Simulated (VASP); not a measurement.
# TiO2 (Imma) in VASP: single point with PBEsol

Aim: the single point of TiO2 with PBEsol.

Everything below comes from runs of VASP 6.6.1. Logs are shortened: lines on timing, memory, paths and dates and some standing lists are left out, and cuts for length are marked.

**1. The cell of the first run**

It takes space group Imma (No. 74, orthorhombic). Conventional cell: a = 3.771 Å, b = 3.771 Å, c = 19.093 Å, α = 90.00°, β = 90.00°, γ = 90.00°. Ti (site symmetry mm2) has 5 O at 1.93 to 1.98 Å within 2.6 Å. Within 2.6 Å of Ti (site symmetry mm2) lie 6 O at 1.93 to 1.98 Å. O (site symmetry mm2) has 3 Ti at 1.93 to 1.98 Å and 2 O at 2.46 Å within 2.6 Å. Within 2.6 Å of O (site symmetry mm2) lie 2 Ti at 1.93 Å and 2 O at 2.46 Å. Within 2.6 Å of O (site symmetry mm2) lie 3 Ti at 1.93 to 1.98 Å and 2 O at 2.46 Å. Within 2.6 Å of O (site symmetry mm2) lie 3 Ti at 1.93 to 1.98 Å and 2 O at 2.46 Å.

**2. Single point, PBEsol (the part above a cut slid along it)**

INCAR reads:

```
SYSTEM = TiO2
ALGO = Normal
EDIFF = 1E-6
ENCUT = 520
GGA = PS
ISIF = 2
ISMEAR = 0
ISYM = 0
LASPH = .True.
LCHARG = .True.
LELF = .True.
LREAL = .False.
LVHAR = .True.
LWAVE = .False.
NBANDS = 60
NELM = 100
PREC = Accurate
SIGMA = 0.05
```

KPOINTS reads:

```
k-points
0
Gamma
  7 7 3
  0 0 0
```

POSCAR reads:

```
TiO2
1.0
   -3.7706690430      0.0000000000      0.0000000000
    0.0000000000     -3.7706690430      0.0000000000
   -1.8853345215      1.8853345215      9.5463353711
Ti O
4 8
Direct
   -0.4375000000      0.4375000000      0.8750000000
    0.3125000000      0.6875000000      0.3750000000
    0.1875000000      0.3125000000      0.6250000000
   -0.0625000000      0.5625000000      0.1250000000
    0.2086901668      0.7913098332      0.5826196664
    0.9586901668      1.0413098332      0.0826196664
    0.0836901668      0.4163098332      0.8326196664
    0.8336901668      0.6663098332      0.3326196664
    0.2913098332      0.2086901668      0.4173803336
   -0.4586901668      0.9586901668      0.9173803336
   -0.3336901668      0.3336901668      0.6673803336
    0.4163098332      0.5836901668      0.1673803336
```

Potentials or basis: VASP PAW PBE potentials, release 64 (Ti_sv, O).

Run with:

```console
$ cat potpaw_PBE.64/Ti_sv/POTCAR potpaw_PBE.64/O/POTCAR > POTCAR
$ mpirun -np 1 vasp_std > vasp.out
```

OUTCAR:

```text
SYSTEM = TiO2
   EDIFF = 1E-6
   ENCUT = 520
   GGA = PS
   ISIF = 2
   ISMEAR = 0
   ISYM = 0
   LASPH = .True.
   LREAL = .False.
   NELM = 100
   PREC = Accurate

 ion  position               nearest neighbor table
   1  0.562  0.438  0.875-   7 1.93  10 1.93   7 1.93  10 1.93  11 1.98
   2  0.312  0.688  0.375-   8 1.93   9 1.93   8 1.93   9 1.93   5 1.98  12 1.98
   3  0.188  0.312  0.625-   5 1.93  11 1.93   5 1.93  11 1.93   9 1.98   7 1.98
   4  0.938  0.562  0.125-   6 1.93  12 1.93   6 1.93  12 1.93   8 1.98
   5  0.209  0.791  0.583-   3 1.93   3 1.93   2 1.98
   6  0.959  0.041  0.083-   4 1.93   4 1.93
   7  0.084  0.416  0.833-   1 1.93   1 1.93   3 1.98
   8  0.834  0.666  0.333-   2 1.93   2 1.93   4 1.98
   9  0.291  0.209  0.417-   2 1.93   2 1.93   3 1.98
  10  0.541  0.959  0.917-   1 1.93   1 1.93
  11  0.666  0.334  0.667-   3 1.93   3 1.93   1 1.98
  12  0.416  0.584  0.167-   4 1.93   4 1.93   2 1.98

IMPORTANT INFORMATION: All symmetrisations will be switched off!
NOSYMM: (Re-)initialisation of all symmetry stuff for point group C_1.

----------------------------------------------------------------------------------------

                                     Primitive cell

  volume of cell :     135.7293

  direct lattice vectors                    reciprocal lattice vectors
    -3.770669043  0.000000000  0.000000000    -0.265204925  0.000000000 -0.052376119
     0.000000000 -3.770669043  0.000000000     0.000000000 -0.265204925  0.052376119
    -1.885334521  1.885334521  9.546335371     0.000000000  0.000000000  0.104752239

  length of vectors
     3.770669043  3.770669043  9.911684596     0.270327413  0.270327413  0.104752239

  position of ions in fractional coordinates (direct lattice)
     0.562500000  0.437500000  0.875000000
     0.312500000  0.687500000  0.375000000
     0.187500000  0.312500000  0.625000000
     0.937500000  0.562500000  0.125000000
     0.208690167  0.791309833  0.582619666
     0.958690167  0.041309833  0.082619666
     0.083690167  0.416309833  0.832619666
     0.833690167  0.666309833  0.332619666
     0.291309833  0.208690167  0.417380334
     0.541309833  0.958690167  0.917380334
     0.666309833  0.333690167  0.667380334
     0.416309833  0.583690167  0.167380334

  ion indices of the primitive-cell ions
   primitive index   ion index
                 1           1
                 2           2
                 3           3
                 4           4
[... 111 lines left out ...]
   TEBEG  =    0.0;   TEEND  =   0.0 temperature during run
   PSTRESS=    0.0 pullay stress
   NELECT =      96.0000    total number of electrons
   NUPDOWN=      -1.0000    fix difference up-down
   EMIN   =  10.00;   EMAX   =-10.00  energy-range for DOS
   EFERMI =   0.00;   METHOD = LEGACY
   ISMEAR =     0;   SIGMA  =   0.05  broadening in eV -4-tet -1-fermi 0-gaus
   EFERMI_NEDOS =   21; number of points for ismear=-14 and -15
   IALGO  =     38    algorithm
   IMIX   =      4    mixing-type and parameters
     AMIX     =   0.40;   BMIX     =  1.00
     AMIX_MAG =   1.60;   BMIX_MAG =  1.00
  volume/ion in A,a.u.               =      11.31        76.33
  Fermi-wavevector in a.u.,A,eV,Ry     =   1.458615  2.756383 28.947188  2.127558
  Thomas-Fermi vector in A             =   2.575279
   LORBIT       =      0    0 simple, 1 ext, 2 COOP (PROOUT), +10 PAW based schemes
   GGA     = PS    functional components
   LHFCALC =     F    Hartree Fock is set to
   AEXX    =    0.0000 exact exchange contribution
   IVDW    =     0    specifies the selected vdW correction
   LEPSILON=     F    determine dielectric tensor
   LRPA    =     F    only Hartree local field effects (RPA)
 non-spin polarized calculation
 Gauss-broadening in eV      SIGMA  =   0.05
  energy-cutoff  :      520.00
  volume of cell :      135.73
 maximum number of plane-waves:      3678
   NGX = 15   NGY = 15   NGZ = 37

 number of electron      96.0000041 magnetization

 Free energy of the ion-electron system (eV)
  ---------------------------------------------------
  ext. energy  EPLUGINS =         0.00000000
  ---------------------------------------------------
  free energy    TOTEN  =      -109.18403443 eV

  energy without entropy =     -109.18403443  energy(sigma->0) =     -109.18403443

 E-fermi :   4.7604     XC(G=0): -11.1180

 val. band max:        4.4877243627   @ k =   0.0000   0.0000   0.3333
 cond. band min:       5.3397615740   @ k =   0.0000   0.0000   0.0000
 fundamental gap:      0.8520372113
 Fermi energy:         4.7604177304

 k-point     1 :       0.0000    0.0000    0.0000
  band No.  band energies     occupation
      1     -52.9647      2.00000
      2     -52.9335      2.00000
      3     -52.6092      2.00000
      4     -52.5858      2.00000
      5     -29.5135      2.00000
      6     -29.3214      2.00000
[... 1501 lines left out ...]
     59       8.0743      0.00000
     60       8.1452      0.00000

 [... further k-points ...]

------------------------ aborting loop because EDIFF is reached ----------------------------------------

  FORCE on cell =-STRESS in cart. coord.  units (eV):
  Direction    XX          YY          ZZ          XY          YZ          ZX
  --------------------------------------------------------------------------------------
  -------------------------------------------------------------------------------------
  Total        8.1087893    -16.4426139      0.8855607     -0.0004947      0.0005038     -0.0004988
  in kB       95.7178815   -194.0921281     10.4533483     -0.0058401      0.0059464     -0.0058880
  external PRESSURE =     -29.3069661 kB  Pullay stress =       0.0000000 kB

 VOLUME and BASIS-vectors are now :
 -----------------------------------------------------------------------------
  energy-cutoff  :      520.00
  volume of cell :      135.73
      direct lattice vectors                 reciprocal lattice vectors
    -3.770669043  0.000000000  0.000000000    -0.265204925  0.000000000 -0.052376119
     0.000000000 -3.770669043  0.000000000     0.000000000 -0.265204925  0.052376119
    -1.885334521  1.885334521  9.546335371     0.000000000  0.000000000  0.104752239

 POSITION                                       TOTAL-FORCE (eV/Angst)
 -----------------------------------------------------------------------------------
     -3.77067      0.00000      8.35304         0.000002     -0.000023     -1.967593
     -1.88533     -1.88533      3.57988         0.000002     -0.000008      0.042512
     -1.88533      0.00000      5.96646         0.000001      0.000013     -0.042405
     -3.77067     -1.88533      1.19329        -0.000003      0.000006      1.967539
     -1.88533     -1.88533      5.56188         0.000152     -0.000206     -0.201253
     -3.77067     -0.00000      0.78872         0.000140     -0.000181      1.166920
     -1.88533     -0.00000      7.94847         0.000208     -0.000164      0.839026
     -3.77067     -1.88533      3.17530         0.000205     -0.000162     -0.423414
     -1.88533      0.00000      3.98445        -0.000153      0.000208      0.201257
     -3.77067     -1.88533      8.75762        -0.000142      0.000185     -1.166940
     -3.77067      0.00000      6.37104        -0.000205      0.000164      0.423403
     -1.88533     -1.88533      1.59787        -0.000209      0.000168     -0.839053
 -----------------------------------------------------------------------------------
    total drift:                               -0.000001     -0.000017      0.000072

  FREE ENERGIE OF THE ION-ELECTRON SYSTEM (eV)
  ---------------------------------------------------
  free  energy   TOTEN  =      -109.1840344347 eV

  energy  without entropy=     -109.1840344347  energy(sigma->0) =     -109.18403443
```

OSZICAR:

```text
N       E                     dE             d eps       ncg     rms          rms(c)
DAV:   1     0.150823856993E+04    0.15082E+04   -0.47692E+04  8880   0.188E+03
DAV:   2     0.173927766712E+03   -0.13343E+04   -0.12659E+04  8992   0.587E+02
DAV:   3    -0.118846253595E+03   -0.29277E+03   -0.28207E+03 11472   0.240E+02
[... 11 lines left out ...]
DAV:  15    -0.109184116183E+03    0.70704E-04   -0.40519E-04 12608   0.153E-01    0.777E-02
DAV:  16    -0.109184033263E+03    0.82920E-04   -0.31716E-04 12720   0.114E-01    0.191E-02
DAV:  17    -0.109184037281E+03   -0.40178E-05   -0.35971E-05 10680   0.352E-02    0.167E-02
DAV:  18    -0.109184037170E+03    0.11033E-06   -0.71725E-05 12972   0.440E-02    0.158E-02
DAV:  19    -0.109184034302E+03    0.28684E-05   -0.15642E-05 11644   0.222E-02    0.182E-03
DAV:  20    -0.109184034435E+03   -0.13269E-06   -0.63445E-07  5312   0.439E-03
   1 F= -.10918403E+03 E0= -.10918403E+03  d E =-.649123E-16
```

It took 6.6 min on 1 thread of Intel Xeon 6975P-C (Granite Rapids), shared host; peak memory 0.52 GiB.

Results:

| Quantity | Value |
| --- | --- |
| Free energy | -109.1840 eV |
| Pressure | -2.9 GPa |
| Largest force | 1.968 eV/Å |
| Band gap on the k mesh | 0.85 eV |

Forces on the atoms (eV/Å):
```
Ti   0.000  0.000 -1.968
Ti   0.000  0.000  0.043
Ti   0.000  0.000 -0.042
Ti   0.000  0.000  1.968
O    0.000  0.000 -0.201
O    0.000  0.000  1.167
O    0.000  0.000  0.839
O    0.000  0.000 -0.423
O    0.000  0.000  0.201
O    0.000  0.000 -1.167
O    0.000  0.000  0.423
O    0.000  0.000 -0.839
```

Levels at points of the mesh, in eV from the valence-band top:
| k point | band 45 | band 46 | band 47 | band 48 | band 49 | band 50 | band 51 | band 52 |
| --- | --- | --- | --- | --- | --- | --- | --- | --- |
| (0.00, 0.00, 0.00) | -1.54 | -1.42 | -1.08 | 0.00 | 0.85 | 1.22 | 1.39 | 1.62 |

Caveat: the cell differs from its parent crystal (the part above a cut slid along it); the stress differs along the axes, from -19 to 10 GPa; the PAW data sets were made with another functional, which shifts forces and pressure a little.
